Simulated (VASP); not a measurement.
# PbO (F-43m) in VASP: single point with LDA

Aim: the single point of PbO with LDA.

Program: VASP 6.6.1. These are calculated values, not measurements. Logs are shortened: lines on timing, memory, paths and dates and some standing lists are left out, and cuts for length are marked.

**1. The cell of the first run**

It takes space group F-43m (No. 216, cubic). The conventional cell has a = 5.598 Å, b = 5.598 Å, c = 5.598 Å, α = 90.00°, β = 90.00°, γ = 90.00°. Within 3.2 Å of Pb (site symmetry -43m) lie 4 O at 2.42 Å. O (site symmetry -43m) has 4 Pb at 2.42 Å within 3.2 Å.

**2. Single point, LDA**

The input, INCAR:

```
SYSTEM = PbO
ALGO = Normal
EDIFF = 1E-6
ENCUT = 600
GGA_COMPAT = .FALSE.
ISIF = 2
ISMEAR = 0
LASPH = .TRUE.
LCHARG = .FALSE.
LREAL = .FALSE.
LWAVE = .FALSE.
NBANDS = 17
NELM = 120
PREC = Accurate
SIGMA = 0.01
```

The input, KPOINTS:

```
k-points
0
G
  6 6 6
  0 0 0
```

The input, POSCAR:

```
PbO
1.0
    0.0000000000      2.7987768033      2.7987768033
    2.7987768033      0.0000000000      2.7987768033
    2.7987768033      2.7987768033      0.0000000000
Pb O
1 1
Direct
    0.0000000000      0.0000000000      0.0000000000
    0.2500000000      0.2500000000      0.2500000000
```

Potentials or basis: VASP PAW LDA potentials, release 64 (Pb_d, O).

Launch:

```sh
$ cat potpaw_LDA.64/Pb_d/POTCAR potpaw_LDA.64/O/POTCAR > POTCAR
$ mpirun -np 1 vasp_std > vasp.out
```

OUTCAR:

```text
SYSTEM = PbO
   EDIFF = 1E-6
   ENCUT = 600
   ISIF = 2
   ISMEAR = 0
   LASPH = .TRUE.
   LREAL = .FALSE.
   NELM = 120
   PREC = Accurate

 ion  position               nearest neighbor table
   1  0.000  0.000  0.000-   2 2.42   2 2.42   2 2.42   2 2.42
   2  0.250  0.250  0.250-   1 2.42   1 2.42   1 2.42   1 2.42

  LATTYP: Found a face centered cubic cell.
 ALAT       =     5.5975536066

  Lattice vectors:

 A1 = (   0.0000000000,   2.7987768033,   2.7987768033)
 A2 = (   2.7987768033,   0.0000000000,   2.7987768033)
 A3 = (   2.7987768033,   2.7987768033,   0.0000000000)

Analysis of symmetry for initial positions (statically):
=====================================================================
 Subroutine PRICEL returns:
 Original cell was already a primitive cell.

 Routine SETGRP: Setting up the symmetry group for a
 face centered cubic supercell.

 Subroutine GETGRP returns: Found 24 space group operations
 (whereof 24 operations were pure point group operations)
 out of a pool of 48 trial point group operations.

The static configuration has the point symmetry T_d .

Analysis of symmetry for dynamics (positions and initial velocities):
=====================================================================
 Subroutine PRICEL returns:
 Original cell was already a primitive cell.

 Routine SETGRP: Setting up the symmetry group for a
 face centered cubic supercell.

 Subroutine GETGRP returns: Found 24 space group operations
 (whereof 24 operations were pure point group operations)
 out of a pool of 48 trial point group operations.

The dynamic configuration has the point symmetry T_d .

 Subroutine INISYM returns: Found 24 space group operations
 (whereof 24 operations are pure point group operations),
 and found     1 'primitive' translations

----------------------------------------------------------------------------------------

                                     Primitive cell

  volume of cell :      43.8465

  direct lattice vectors                    reciprocal lattice vectors
     0.000000000  2.798776803  2.798776803    -0.178649473  0.178649473  0.178649473
     2.798776803  0.000000000  2.798776803     0.178649473 -0.178649473  0.178649473
     2.798776803  2.798776803  0.000000000     0.178649473  0.178649473 -0.178649473

  length of vectors
     3.958068113  3.958068113  3.958068113     0.309429963  0.309429963  0.309429963

  position of ions in fractional coordinates (direct lattice)
     0.000000000  0.000000000  0.000000000
     0.250000000  0.250000000  0.250000000

  ion indices of the primitive-cell ions
   primitive index   ion index
                 1           1
                 2           2

----------------------------------------------------------------------------------------

 KPOINTS: k-points

Automatic generation of k-mesh.
 Grid dimensions read from file:
 generate k-points for:    6    6    6

 Generating k-lattice:

  Cartesian coordinates                     Fractional coordinates (reciprocal lattice)
    -0.029774912  0.029774912  0.029774912     0.166666667  0.000000000  0.000000000
     0.029774912 -0.029774912  0.029774912     0.000000000  0.166666667  0.000000000
     0.029774912  0.029774912 -0.029774912     0.000000000  0.000000000  0.166666667

  Length of vectors
     0.051571661  0.051571661  0.051571661

  Shift w.r.t. Gamma in fractional coordinates (k-lattice)
     0.000000000  0.000000000  0.000000000

 Subroutine IBZKPT returns following result:
 ===========================================

 Found     16 irreducible k-points:

 Following reciprocal coordinates:
            Coordinates               Weight
  0.000000  0.000000  0.000000      1.000000
  0.166667  0.000000  0.000000      8.000000
  0.333333  0.000000  0.000000      8.000000
  0.500000  0.000000  0.000000      4.000000
  0.166667  0.166667  0.000000      6.000000
  0.333333  0.166667  0.000000     24.000000
[... 8 lines left out ...]
 -0.333333  0.333333  0.166667     24.000000
 -0.333333  0.500000  0.166667     12.000000
   k-points           NKPTS =     16   k-points in BZ     NKDIM =     16   number of bands    NBANDS=     17
   number of dos      NEDOS =    301   number of ions     NIONS =      2
   total plane-waves  NPLWV =  32768
   dimension x,y,z NGX =    32 NGY =   32 NGZ =   32
   dimension x,y,z NGXF=    64 NGYF=   64 NGZF=   64
   ions per type =               1   1
   NGX,Y,Z   is equivalent  to a cutoff of  13.44, 13.44, 13.44 a.u.
   NGXF,Y,Z  is equivalent  to a cutoff of  26.88, 26.88, 26.88 a.u.
 SYSTEM =  PbO
   PREC   = accura    normal or accurate (medium, high low for compatibility)
   ISTART =      0    job   : 0-new  1-cont  2-samecut
   ICHARG =      2    charge: 1-file 2-atom 10-const
   ISPIN  =      1    spin polarized calculation?
   LNONCOLLINEAR =      F non collinear calculations
   LSORBIT =      F    spin-orbit coupling
   LASPH  =      T    aspherical Exc in radial PAW
   ENCUT  =  600.0 eV  44.10 Ry    6.64 a.u.   7.91  7.91  7.91*2*pi/ulx,y,z
   NELM   =    120;   NELMIN=  2; NELMDL= -5     # of ELM steps
   EDIFF  = 0.1E-05   stopping-criterion for ELM
   LREAL  =      F    real-space projection
   EDIFFG = 0.1E-04   stopping-criterion for IOM
   NSW    =      0    number of steps for IOM
   IBRION =     -1    ionic relax: 0-MD 1-quasi-New 2-CG
   NFREE  =      0    steps in history (QN), initial steepest desc. (CG)
   ISIF   =      2    stress and relaxation
   ISYM   =      2    0-nonsym 1-usesym 2-fastsym
   POTIM  = 0.5000    time-step for ionic-motion
   TEBEG  =    0.0;   TEEND  =   0.0 temperature during run
   PSTRESS=    0.0 pullay stress
   NELECT =      20.0000    total number of electrons
   NUPDOWN=      -1.0000    fix difference up-down
   EMIN   =  10.00;   EMAX   =-10.00  energy-range for DOS
   EFERMI =   0.00;   METHOD = LEGACY
   ISMEAR =     0;   SIGMA  =   0.01  broadening in eV -4-tet -1-fermi 0-gaus
   EFERMI_NEDOS =   21; number of points for ismear=-14 and -15
   IALGO  =     38    algorithm
   IMIX   =      4    mixing-type and parameters
     AMIX     =   0.40;   BMIX     =  1.00
     AMIX_MAG =   1.60;   BMIX_MAG =  1.00
  volume/ion in A,a.u.               =      21.92       147.95
  Fermi-wavevector in a.u.,A,eV,Ry     =   1.260201  2.381435 21.607509  1.588107
  Thomas-Fermi vector in A             =   2.393723
   LORBIT       =      0    0 simple, 1 ext, 2 COOP (PROOUT), +10 PAW based schemes
   GGA     = CA    functional components
   LHFCALC =     F    Hartree Fock is set to
   AEXX    =    0.0000 exact exchange contribution
   IVDW    =     0    specifies the selected vdW correction
   LEPSILON=     F    determine dielectric tensor
   LRPA    =     F    only Hartree local field effects (RPA)
 non-spin polarized calculation
 Gauss-broadening in eV      SIGMA  =   0.01
  energy-cutoff  :      600.00
  volume of cell :       43.85
 maximum number of plane-waves:      1484
   NGX = 15   NGY = 15   NGZ = 15

 number of electron      20.0000002 magnetization

 Free energy of the ion-electron system (eV)
  ---------------------------------------------------
  ext. energy  EPLUGINS =         0.00000000
  ---------------------------------------------------
  free energy    TOTEN  =       -11.64306299 eV

  energy without entropy =      -11.64306299  energy(sigma->0) =      -11.64306299

 E-fermi :   4.3780     XC(G=0):  -9.8216

 val. band max:        4.3080282090   @ k =  -0.3333   0.5000   0.1667
 cond. band min:       4.6807409220   @ k =   0.5000   0.5000   0.0000
 fundamental gap:      0.3727127130
 Fermi energy:         4.3779863614

 k-point     1 :       0.0000    0.0000    0.0000
  band No.  band energies     occupation
      1     -13.0511      2.00000
      2     -11.9616      2.00000
      3     -11.9616      2.00000
      4     -11.9616      2.00000
      5     -11.8528      2.00000
      6     -11.8528      2.00000
[... 9 lines left out ...]
     16      16.3224      0.00000
     17      16.3224      0.00000

 k-point     2 :       0.1667    0.0000    0.0000
  band No.  band energies     occupation
      1     -13.1039      2.00000
      2     -11.9461      2.00000
      3     -11.9461      2.00000
      4     -11.8515      2.00000
      5     -11.8515      2.00000
      6     -11.7720      2.00000
[... 9 lines left out ...]
     16      15.8074      0.00000
     17      15.8116      0.00000

 k-point     3 :       0.3333    0.0000    0.0000
  band No.  band energies     occupation
      1     -13.1972      2.00000
      2     -11.9310      2.00000
      3     -11.9310      2.00000
      4     -11.8322      2.00000
      5     -11.8322      2.00000
      6     -11.3658      2.00000
[... 9 lines left out ...]
     16      15.7610      0.00000
     17      17.2699      0.00000

 k-point     4 :       0.5000    0.0000    0.0000
  band No.  band energies     occupation
      1     -13.2402      2.00000
      2     -11.9311      2.00000
      3     -11.9311      2.00000
      4     -11.8147      2.00000
      5     -11.8147      2.00000
      6     -11.1416      2.00000
[... 9 lines left out ...]
     16      16.0608      0.00000
     17      16.9559      0.00000
[... 183 lines left out ...]
      1     -13.2405      2.00000
      2     -11.9103      2.00000
      3     -11.8872      2.00000
      4     -11.8550      2.00000
      5     -11.8245      2.00000
      6     -11.1180      2.00000
[... 9 lines left out ...]
     16      17.0086      0.00000
     17      19.2107      0.00000

 k-point    15 :      -0.3333    0.3333    0.1667
  band No.  band energies     occupation
      1     -13.2617      2.00000
      2     -11.9162      2.00000
      3     -11.8790      2.00000
      4     -11.8460      2.00000
      5     -11.8245      2.00000
      6     -10.9624      2.00000
[... 9 lines left out ...]
     16      17.6561      0.00000
     17      18.8414      0.00000

 k-point    16 :      -0.3333    0.5000    0.1667
  band No.  band energies     occupation
      1     -13.2741      2.00000
      2     -11.9044      2.00000
      3     -11.8804      2.00000
      4     -11.8281      2.00000
      5     -11.8179      2.00000
      6     -10.9247      2.00000
[... 9 lines left out ...]
     16      17.3268      0.00000
     17      19.0930      0.00000

------------------------ aborting loop because EDIFF is reached ----------------------------------------

  FORCE on cell =-STRESS in cart. coord.  units (eV):
  Direction    XX          YY          ZZ          XY          YZ          ZX
  --------------------------------------------------------------------------------------
  -------------------------------------------------------------------------------------
  Total       -0.8652485     -0.8652485     -0.8652485      0.0000000     -0.0000000     -0.0000000
  in kB      -31.6167095    -31.6167095    -31.6167095      0.0000000     -0.0000000     -0.0000000
  external PRESSURE =     -31.6167095 kB  Pullay stress =       0.0000000 kB

 VOLUME and BASIS-vectors are now :
 -----------------------------------------------------------------------------
  energy-cutoff  :      600.00
  volume of cell :       43.85
      direct lattice vectors                 reciprocal lattice vectors
     0.000000000  2.798776803  2.798776803    -0.178649473  0.178649473  0.178649473
     2.798776803  0.000000000  2.798776803     0.178649473 -0.178649473  0.178649473
     2.798776803  2.798776803  0.000000000     0.178649473  0.178649473 -0.178649473

 POSITION                                       TOTAL-FORCE (eV/Angst)
 -----------------------------------------------------------------------------------
      0.00000      0.00000      0.00000        -0.000000      0.000000     -0.000000
      1.39939      1.39939      1.39939         0.000000     -0.000000      0.000000
 -----------------------------------------------------------------------------------
    total drift:                                0.000000      0.000000      0.000000

  FREE ENERGIE OF THE ION-ELECTRON SYSTEM (eV)
  ---------------------------------------------------
  free  energy   TOTEN  =       -11.6430629928 eV

  energy  without entropy=      -11.6430629928  energy(sigma->0) =      -11.64306299
```

Wall time 9.6 s (1 thread of Intel Xeon (Emerald Rapids), shared host); peak memory 0.16 GiB.

Results:

```
Free energy            : -11.6431 eV
Pressure               : -3.2 GPa
Band gap on the k mesh : 0.37 eV (least direct gap 0.52 eV)
```

Levels at points of the mesh, in eV from the valence-band top:
```tsv
k point	band 7	band 8	band 9	band 10	band 11	band 12	band 13	band 14
(0.00, 0.00, 0.00)	-6.77	-2.26	-2.26	-2.26	5.22	5.22	5.22	8.05
(0.50, 0.00, 0.00)	-7.88	-2.74	-2.74	-2.22	2.39	5.42	5.42	8.63
(0.50, 0.50, 0.00)	-7.87	-3.53	-3.53	-0.14	0.37	5.83	5.83	6.22
```

Caveat: the cell stands under tension; the structure was generated, so it needn't be the stable form of PbO; spin-orbit coupling is left out, which moves the levels of the heavy elements. A k mesh can miss the band edges.
